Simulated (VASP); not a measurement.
# TeAu2S3 (P6/mmm) in VASP: relaxation of cell and atoms with PBE

Aim: the relaxation of cell and atoms of TeAu2S3 with PBE.

Program: VASP 6.6.1. These are calculated values, not measurements. Logs are shortened: lines on timing, memory, paths and dates and some standing lists are left out, and cuts for length are marked.

## (1) The cell of the first run

The structure is hexagonal, space group P6/mmm (No. 191). The conventional cell has a = 4.702 Å, b = 4.702 Å, c = 8.107 Å, α = 90.00°, β = 90.00°, γ = 120.00°. Within 3.6 Å of Te (site symmetry 6/mmm) lie 6 Au at 2.71 Å. Within 3.6 Å of S (site symmetry -6m2) lie 6 S at 2.71 Å. S (site symmetry 6/mmm) has 6 S at 2.71 Å within 3.6 Å. Au (site symmetry -6m2) has 3 Au at 2.71 Å and 3 Te at 2.71 Å within 3.6 Å.

The cell was generated, and may not be a known phase.

## (2) Relaxation of cell and atoms, PBE

File INCAR:

```
SYSTEM = TeAu2S3
PREC = Accurate
ENCUT = 500
EDIFF = 1E-7
ISMEAR = 0
SIGMA = 0.15
LREAL = .False.
LASPH = .True.
NELM = 120
ALGO = Normal
ISIF = 3
LWAVE = .False.
LCHARG = .False.
GGA = PE
IBRION = 2
NSW = 36
EDIFFG = -0.08
GGA_COMPAT = .False.
NELMIN = 4
```

File KPOINTS:

```
regular mesh
0
Gamma
  3 3 2
  0 0 0
```

File POSCAR:

```
TeAu2S3
1.0
    4.7016764500      0.0000000000      0.0000000000
   -2.3508382200      4.0717712400      0.0000000000
    0.0000000000      0.0000000000      8.1069769100
Te S Au
1 3 2
Direct
    0.0000000000      0.0000000000      0.0000000000
    0.3333333300      0.6666666700      0.5000000000
    0.6666666700      0.3333333300      0.5000000000
    0.0000000000      0.0000000000      0.5000000000
    0.3333333300      0.6666666700      0.0000000000
    0.6666666700      0.3333333300      0.0000000000
```

Potentials or basis: VASP PAW PBE potentials, release 64 (Te, S, Au).

The run is started by

```console
$ cat potpaw_PBE.64/Te/POTCAR potpaw_PBE.64/S/POTCAR potpaw_PBE.64/Au/POTCAR > POTCAR
$ mpirun -np 1 vasp_std > vasp.out
```

OUTCAR:

```text
SYSTEM = TeAu2S3
   PREC = Accurate
   ENCUT = 500
   EDIFF = 1E-7
   ISMEAR = 0
   LREAL = .False.
   LASPH = .True.
   NELM = 120
   ISIF = 3
   GGA = PE
   IBRION = 2
   NSW = 36
   EDIFFG = -0.08
   NELMIN = 4

 ion  position               nearest neighbor table
   1  0.000  0.000  0.000-   5 2.71   6 2.71   5 2.71   6 2.71   6 2.71   5 2.71
   2  0.333  0.667  0.500-   3 2.71   4 2.71   3 2.71   4 2.71   4 2.71   3 2.71
   3  0.667  0.333  0.500-   2 2.71   4 2.71   2 2.71   4 2.71   4 2.71   2 2.71
   4  0.000  0.000  0.500-   2 2.71   3 2.71   2 2.71   3 2.71   3 2.71   2 2.71
   5  0.333  0.667  0.000-   6 2.71   1 2.71   6 2.71   1 2.71   1 2.71   6 2.71
   6  0.667  0.333  0.000-   5 2.71   1 2.71   5 2.71   1 2.71   1 2.71   5 2.71

  LATTYP: Found a hexagonal cell.
 ALAT       =     4.7016764500
 C/A-ratio  =     1.7242736705

  Lattice vectors:

 A1 = (   4.7016764500,   0.0000000000,   0.0000000000)
 A2 = (  -2.3508382200,   4.0717712400,   0.0000000000)
 A3 = (   0.0000000000,   0.0000000000,   8.1069769100)

Analysis of symmetry for initial positions (statically):
=====================================================================
 Subroutine PRICEL returns:
 Original cell was already a primitive cell.

 Routine SETGRP: Setting up the symmetry group for a
 hexagonal supercell.

 Subroutine GETGRP returns: Found 24 space group operations
 (whereof 24 operations were pure point group operations)
 out of a pool of 24 trial point group operations.

The static configuration has the point symmetry D_6h.

Analysis of symmetry for dynamics (positions and initial velocities):
=====================================================================
 Subroutine PRICEL returns:
 Original cell was already a primitive cell.

 Routine SETGRP: Setting up the symmetry group for a
 hexagonal supercell.

 Subroutine GETGRP returns: Found 24 space group operations
 (whereof 24 operations were pure point group operations)
 out of a pool of 24 trial point group operations.

The dynamic configuration has the point symmetry D_6h.

 Subroutine INISYM returns: Found 24 space group operations
 (whereof 24 operations are pure point group operations),
 and found     1 'primitive' translations

----------------------------------------------------------------------------------------

                                     Primitive cell

  volume of cell :     155.2012

  direct lattice vectors                    reciprocal lattice vectors
     4.701676450  0.000000000  0.000000000     0.212690093  0.122796682  0.000000000
    -2.350838220  4.071771240  0.000000000     0.000000000  0.245593365  0.000000000
     0.000000000  0.000000000  8.106976910     0.000000000  0.000000000  0.123350543

  length of vectors
     4.701676450  4.701676442  8.106976910     0.245593365  0.245593365  0.123350543

  position of ions in fractional coordinates (direct lattice)
     0.000000000  0.000000000  0.000000000
     0.333333330  0.666666670  0.500000000
     0.666666670  0.333333330  0.500000000
     0.000000000  0.000000000  0.500000000
     0.333333330  0.666666670  0.000000000
     0.666666670  0.333333330  0.000000000

  ion indices of the primitive-cell ions
   primitive index   ion index
                 1           1
                 2           2
                 3           3
                 4           4
                 5           5
                 6           6

----------------------------------------------------------------------------------------

 KPOINTS: regular mesh

Automatic generation of k-mesh.
 Grid dimensions read from file:
 generate k-points for:    3    3    2

 Generating k-lattice:

  Cartesian coordinates                     Fractional coordinates (reciprocal lattice)
     0.070896698  0.040932227  0.000000000     0.333333333  0.000000000  0.000000000
     0.000000000  0.081864455  0.000000000     0.000000000  0.333333333  0.000000000
     0.000000000  0.000000000  0.061675271     0.000000000  0.000000000  0.500000000

  Length of vectors
     0.081864455  0.081864455  0.061675271

  Shift w.r.t. Gamma in fractional coordinates (k-lattice)
     0.000000000  0.000000000  0.000000000

 Subroutine IBZKPT returns following result:
 ===========================================

 Found      6 irreducible k-points:

 Following reciprocal coordinates:
            Coordinates               Weight
  0.000000  0.000000  0.000000      1.000000
  0.333333 -0.000000  0.000000      6.000000
  0.333333  0.333333  0.000000      2.000000
  0.000000  0.000000  0.500000      1.000000
  0.333333 -0.000000  0.500000      6.000000
  0.333333  0.333333  0.500000      2.000000
   k-points           NKPTS =      6   k-points in BZ     NKDIM =      6   number of bands    NBANDS=     27
   number of dos      NEDOS =    301   number of ions     NIONS =      6
   total plane-waves  NPLWV =  77760
   dimension x,y,z NGX =    36 NGY =   36 NGZ =   60
   dimension x,y,z NGXF=    72 NGYF=   72 NGZF=  120
   ions per type =               1   3   2
   NGX,Y,Z   is equivalent  to a cutoff of  12.73, 12.73, 12.30 a.u.
   NGXF,Y,Z  is equivalent  to a cutoff of  25.46, 25.46, 24.61 a.u.
 SYSTEM =  TeAu2S3
   PREC   = accura    normal or accurate (medium, high low for compatibility)
   ISTART =      0    job   : 0-new  1-cont  2-samecut
   ICHARG =      2    charge: 1-file 2-atom 10-const
   ISPIN  =      1    spin polarized calculation?
   LNONCOLLINEAR =      F non collinear calculations
   LSORBIT =      F    spin-orbit coupling
   LASPH  =      T    aspherical Exc in radial PAW
   ENCUT  =  500.0 eV  36.75 Ry    6.06 a.u.   8.57  8.57 14.78*2*pi/ulx,y,z
   NELM   =    120;   NELMIN=  4; NELMDL= -5     # of ELM steps
   EDIFF  = 0.1E-06   stopping-criterion for ELM
   LREAL  =      F    real-space projection
   EDIFFG = -.8E-01   stopping-criterion for IOM
   NSW    =     36    number of steps for IOM
   IBRION =      2    ionic relax: 0-MD 1-quasi-New 2-CG
   NFREE  =      1    steps in history (QN), initial steepest desc. (CG)
   ISIF   =      3    stress and relaxation
   ISYM   =      2    0-nonsym 1-usesym 2-fastsym
   POTIM  = 0.5000    time-step for ionic-motion
   TEBEG  =    0.0;   TEEND  =   0.0 temperature during run
   PSTRESS=    0.0 pullay stress
   NELECT =      46.0000    total number of electrons
   NUPDOWN=      -1.0000    fix difference up-down
   EMIN   =  10.00;   EMAX   =-10.00  energy-range for DOS
   EFERMI =   0.00;   METHOD = LEGACY
   ISMEAR =     0;   SIGMA  =   0.15  broadening in eV -4-tet -1-fermi 0-gaus
   EFERMI_NEDOS =   21; number of points for ismear=-14 and -15
   IALGO  =     38    algorithm
   IMIX   =      4    mixing-type and parameters
     AMIX     =   0.40;   BMIX     =  1.00
     AMIX_MAG =   1.60;   BMIX_MAG =  1.00
  volume/ion in A,a.u.               =      25.87       174.56
  Fermi-wavevector in a.u.,A,eV,Ry     =   1.091513  2.062661 16.210003  1.191402
  Thomas-Fermi vector in A             =   2.227760
   LORBIT       =      0    0 simple, 1 ext, 2 COOP (PROOUT), +10 PAW based schemes
   GGA     = PE    functional components
   LHFCALC =     F    Hartree Fock is set to
   AEXX    =    0.0000 exact exchange contribution
   IVDW    =     0    specifies the selected vdW correction
   LEPSILON=     F    determine dielectric tensor
   LRPA    =     F    only Hartree local field effects (RPA)
 conjugate gradient relaxation of ions
 non-spin polarized calculation
 Gauss-broadening in eV      SIGMA  =   0.15
  energy-cutoff  :      500.00
  volume of cell :      155.20
 maximum number of plane-waves:      3978
 NGX is ok and might be reduce to    36

--------------------------------------- Ionic step        1  -------------------------------------------

 number of electron      45.9999991 magnetization

 Free energy of the ion-electron system (eV)
  ---------------------------------------------------
  ext. energy  EPLUGINS =         0.00000000
  ---------------------------------------------------
  free energy    TOTEN  =       -17.59673342 eV

  energy without entropy =      -17.51353653  energy(sigma->0) =      -17.55513497

------------------------ aborting loop because EDIFF is reached ----------------------------------------

  FORCE on cell =-STRESS in cart. coord.  units (eV):
  Direction    XX          YY          ZZ          XY          YZ          ZX
  --------------------------------------------------------------------------------------
  -------------------------------------------------------------------------------------
  Total       -0.4216636     -0.4216636     -1.0251948     -0.0000000      0.0000000     -0.0000000
  in kB       -4.3529299     -4.3529299    -10.5833203     -0.0000000      0.0000000     -0.0000000
  external PRESSURE =      -6.4297267 kB  Pullay stress =       0.0000000 kB
[... 101 lines left out ...]
  FREE ENERGIE OF THE ION-ELECTRON SYSTEM (eV)
  ---------------------------------------------------
  free  energy   TOTEN  =       -17.6068773008 eV

  energy  without entropy=      -17.5229946299  energy(sigma->0) =      -17.56493597

 E-fermi :   4.6021     XC(G=0):  -9.5450

 val. band max:        4.5990059338   @ k =   0.0000   0.0000   0.0000
 cond. band min:       4.6097347419   @ k =   0.0000   0.0000   0.0000
 fundamental gap:      0.0107288081
 Fermi energy:         4.6020803457

 k-point     1 :       0.0000    0.0000    0.0000
  band No.  band energies     occupation
      1     -10.3624      2.00000
      2      -8.4080      2.00000
      3      -5.6315      2.00000
      4      -5.6192      2.00000
      5      -2.2998      2.00000
      6      -2.2998      2.00000
[... 169 lines left out ...]
     26       6.5272      0.00000
     27       8.5121      0.00000

 E-fermi :   5.1021     XC(G=0):  -9.8060

 val. band max:        5.0688629813   @ k =   0.3333  -0.0000   0.0000
 cond. band min:       5.1055799073   @ k =   0.3333  -0.0000   0.0000
 fundamental gap:      0.0367169260
 Fermi energy:         5.1021171291

 k-point     1 :       0.0000    0.0000    0.0000
  band No.  band energies     occupation
      1      -9.8894      2.00000
      2      -8.0194      2.00000
      3      -5.1880      2.00000
      4      -5.1281      2.00000
      5      -1.8756      2.00000
      6      -1.8756      2.00000
[... 169 lines left out ...]
     26       7.0250      0.00000
     27       8.9656      0.00000

[... ionic steps 4 to 18 ...]

--------------------------------------- Ionic step       19  -------------------------------------------

 number of electron      45.9999999 magnetization

------------------------ aborting loop because EDIFF is reached ----------------------------------------
[... 75 lines left out ...]
--------------------------------------- Ionic step       21  -------------------------------------------

 number of electron      46.0000000 magnetization

 Free energy of the ion-electron system (eV)
  ---------------------------------------------------
  ext. energy  EPLUGINS =         0.00000000
  ---------------------------------------------------
  free energy    TOTEN  =       -19.54304085 eV

  energy without entropy =      -19.48011880  energy(sigma->0) =      -19.51157982

 E-fermi :   7.4715     XC(G=0): -11.0845

 val. band max:        7.4703535484   @ k =   0.3333  -0.0000   0.0000
 cond. band min:       7.6234012836   @ k =   0.3333  -0.0000   0.5000
 fundamental gap:      0.1530477351
 Fermi energy:         7.4715035533

 k-point     1 :       0.0000    0.0000    0.0000
  band No.  band energies     occupation
      1      -7.3855      2.00000
      2      -4.8485      2.00000
      3      -3.8467      2.00000
      4      -2.8747      2.00000
      5       1.2414      2.00000
      6       1.2522      2.00000
[... 202 lines left out ...]
  FREE ENERGIE OF THE ION-ELECTRON SYSTEM (eV)
  ---------------------------------------------------
  free  energy   TOTEN  =       -19.5430408465 eV

  energy  without entropy=      -19.4801187971  energy(sigma->0) =      -19.51157982

 reached required accuracy - stopping structural energy minimisation
```

It took 9.4 min on 1 thread of Intel Xeon 8481C, shared host; peak memory 0.29 GiB.

Results:

```yaml
Free_energy: -19.5430 eV
Relaxed_volume: 19.09 Å³/atom
Relaxed_cell: a = 4.967 Å, b = 4.967 Å, c = 5.361 Å, α = 90.00°, β = 90.00°, γ = 120.00°
Space_group_after_relaxing_to_0.1_Å: P6/mmm (No. 191)
Energy_gained_by_relaxing: 324.4 meV/atom
Ionic_steps: 21
Pressure_after_relaxing: 0.3 GPa
Band_gap_on_the_k_mesh: zero (bands 23 and 24 overlap by 1.11 eV)
```

Stress tensor (GPa, compression positive):
```
0.45 0.00 0.00
0.00 0.45 0.00
0.00 0.00 0.07
```

Step by step:
```
step  energy change (eV)  largest force (eV/Å)  pressure (GPa)  volume (Å³)
   1              0.0000                0.0000           -0.64       155.20
   2             -0.0082                0.0000            0.00       152.88
   3             -0.0101                0.0000            0.48       151.27
   4             -0.0137                0.0000            0.50       150.78
   5             -0.0252                0.0000            0.53       149.28
   6             -0.0524                0.0000            0.63       146.30
   7             -0.1336                0.0000            0.94       140.33
   8             -0.5057                0.0000            1.94       128.35
   9             -1.2006                0.0000           14.07       104.29
  10             -1.0787                0.0000           19.58       100.05
  11             -1.2001                0.0000           15.12       103.34
  12             -1.4307                0.0000           11.77       105.29
  13             -1.8406                0.0000            3.75       111.26
  14             -1.7745                0.0000           -5.71       123.73
  15             -1.9254                0.0000           -1.61       117.08
  16             -1.9279                0.0000           -1.01       116.31
  17             -1.9278                0.0000           -0.79       116.04
  18             -1.9334                0.0000           -0.62       115.78
  19             -1.9443                0.0000           -0.06       115.02
  20             -1.9367                0.0000            1.25       113.47
  21             -1.9463                0.0000            0.33       114.55
```

Final structure:
```
Te S Au
1.0
     4.96717    0.00000    0.00000
    -2.48358    4.30169    0.00000
     0.00000    0.00000    5.36086
Te S Au
1 3 2
Direct
  0.00000 0.00000 0.00000
  0.33333 0.66667 0.50000
  0.66667 0.33333 0.50000
  0.00000 0.00000 0.50000
  0.33333 0.66667 0.00000
  0.66667 0.33333 0.00000
```

Caveat: the k points lie up to 0.59 Å⁻¹ apart in the final cell, too coarse for converged energies and pressures of a metal; the volume moved by over 15 % at a fixed basis, so the end points are rough; spin-orbit coupling is left out, which moves the levels of the heavy elements.

The gap in the log of VASP goes by the Fermi energy; the results here count the filled bands.